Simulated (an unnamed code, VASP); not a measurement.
One calculation of Sn, two programs

File INCAR:

```
  PREC = Accurate
  ENCUT = 500
  EDIFF = 1E-6
  ISMEAR = 0
  SIGMA = 0.1
  LREAL = False
  LASPH = True
  NELM = 120
  ALGO = Normal
  ISIF = 2
  LWAVE = False
  LCHARG = False
  GGA = PE
  NBANDS = 51
  GGA_COMPAT = False
```

Contents of KPOINTS:

```
regular mesh
0
Gamma
  4 4 4
```

POSCAR

```
Sn
1.0
    6.1263136056      0.0000000000      0.0000000000
    0.0000000000      6.6588256654      0.0000000000
   -2.7479853209      0.0000000000      6.0579018104
Sn
6
Direct
    0.0000000000      0.0000000000      0.0000000000
    0.0000000000      0.5000000000      0.5000000000
    0.4250000000      0.3600000000      0.2650000000
    0.5750000000      0.8600000000      0.2350000000
    0.5750000000      0.6400000000      0.7350000000
    0.4250000000      0.1400000000      0.7650000000
```

Input for the unnamed code:

```yaml
crystal:
  lattice:
    - [6.1263136056, 0.0, 0.0]
    - [0.0, 6.6588256654, 0.0]
    - [-2.7479853209, 0.0, 6.0579018104]
  atoms:
    - { symbol: Sn, position: [0.0, 0.0, 0.0] }
    - { symbol: Sn, position: [0.0, 0.5, 0.5] }
    - { symbol: Sn, position: [0.425, 0.36, 0.265] }
    - { symbol: Sn, position: [0.575, 0.86, 0.235] }
    - { symbol: Sn, position: [0.575, 0.64, 0.735] }
    - { symbol: Sn, position: [0.425, 0.14, 0.765] }
basis:
  ecutwfc: 420
kpoints:
  mp_grid: { grid: [4, 4, 4] }
hamiltonian:
  xc: pbe
scf:
  occupations: { method: gaussian, width: 0.1 }
  lower_state_search: "off"
output:
  forces: true
  stress: true
  eigenvalues: true
```

Alike in both runs: task single point; functional PBE; k mesh 4 × 4 × 4; occupations gaussian, width 0.1 eV; no spin polarisation.

|  | VASP | unnamed code |
| --- | --- | --- |
| version | VASP 6.6.1 | unnamed code |
| potentials or method | VASP PAW PBE potentials, release 64 (Sn_d) | scalar-relativistic, plane waves, PAW |
| plane-wave cutoff (eV) | 500 | 420 |
| valence electrons in the cell | 84 | 84 |

```csv
,VASP,unnamed code,unnamed code less VASP
gap on the k mesh at the Fermi level (eV),none,none,-
pressure (GPa),-5.4,-5.4,+0.02
"traceless stress, the component that is largest in VASP (GPa)",0.56,0.56,0.000
rms of the force components (eV/Å),0.053,0.053,+0.0001
```

Atom by atom the forces differ by 0.000 eV/Å (rms over components). A gap of «none» marks a metal or a gap that the smearing closes. The functional is the same, so the differences come from potentials, cutoffs and numerics.
